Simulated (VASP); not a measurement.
Write the native input for VASP 6.6.1 that does the following.

| Property | Result |
| --- | --- |
| Task | G0W0 quasiparticle levels |
| Functional | PBE |
| Potentials or basis | VASP PAW PBE potentials, release 64 (Ca_sv_GW, S_GW) |
| Cutoff | 500 eV |
| k mesh | 8 × 8 × 8 |
| Occupations | gaussian, width 0.01 eV |
| Spin | no spin polarisation |
| Dipole correction | no |
| GW scheme | G0W0 |
| GW iterations | 1 |
| Cutoff of the response function | 80 |
| Frequency points | 96 |
| Empty bands | 75 |
| Further INCAR settings | ALGO = EVGW0; EDIFF = 1e-08; NBANDS = 83 |

The system is CaS.

```
CELL_PARAMETERS angstrom
0.00000 2.84795 2.84795
2.84795 0.00000 2.84795
2.84795 2.84795 0.00000
ATOMIC_POSITIONS crystal
Ca 0.00000 0.00000 0.00000
S 0.50000 0.50000 0.50000
```

One way to write it, as run:

POSCAR

```
CaS
1.0
    0.0000000000      2.8479451034      2.8479451034
    2.8479451034      0.0000000000      2.8479451034
    2.8479451034      2.8479451034      0.0000000000
Ca S
1 1
Direct
    0.0000000000      0.0000000000      0.0000000000
    0.5000000000      0.5000000000      0.5000000000
```

INCAR.step1

```
PREC = Accurate
ENCUT = 500
EDIFF = 1E-8
ISMEAR = 0
SIGMA = 0.01
LREAL = F
LASPH = T
NELM = 60
ALGO = Normal
LWAVE = T
LCHARG = F
GGA = PE
```

INCAR.step2

```
PREC = Accurate
ENCUT = 500
EDIFF = 1E-8
ISMEAR = 0
SIGMA = 0.01
LREAL = F
LASPH = T
NELM = 1
ALGO = Exact
LWAVE = T
LCHARG = F
GGA = PE
NBANDS = 83
LOPTICS = T
ISTART = 1
```

INCAR.step3

```
PREC = Accurate
ENCUT = 500
EDIFF = 1E-8
ISMEAR = 0
SIGMA = 0.01
LREAL = F
LASPH = T
ALGO = EVGW0
LWAVE = F
LCHARG = F
GGA = PE
NELMGW = 1
NBANDS = 83
ENCUTGW = 80.0
NOMEGA = 96
PRECFOCK = Fast
ISTART = 1
NBANDSGW = 16
OMEGAMAX = 20
```

KPOINTS

```
regular mesh
0
Gamma
  8 8 8
```

Potentials or basis: VASP PAW PBE potentials, release 64 (Ca_sv_GW, S_GW).

The run is started by

```sh
$ cat potpaw_PBE.64/Ca_sv_GW/POTCAR potpaw_PBE.64/S_GW/POTCAR > POTCAR
$ cp INCAR.step1 INCAR
$ mpirun -np 1 vasp_std > vasp.out
$ cp INCAR.step2 INCAR
$ mpirun -np 1 vasp_std > vasp.out
$ cp INCAR.step3 INCAR
$ mpirun -np 1 vasp_std > vasp.out
```

It gave:

| Property | Result |
| --- | --- |
| Quasiparticle gap | 3.97 eV |
| Least direct quasiparticle gap | 4.90 eV |
| Band gap of the starting levels on the mesh | 2.37 eV |
| Least direct gap of the starting levels on the mesh | 3.18 eV |

Caveat: bands, screening cutoff and mesh are small and nothing is extrapolated, so the quasiparticle values aren't converged.

It took 28 min on 1 thread of Intel(R) Xeon(R) 6975P-C (Granite Rapids) (shared host), peak memory 1.5 GiB.
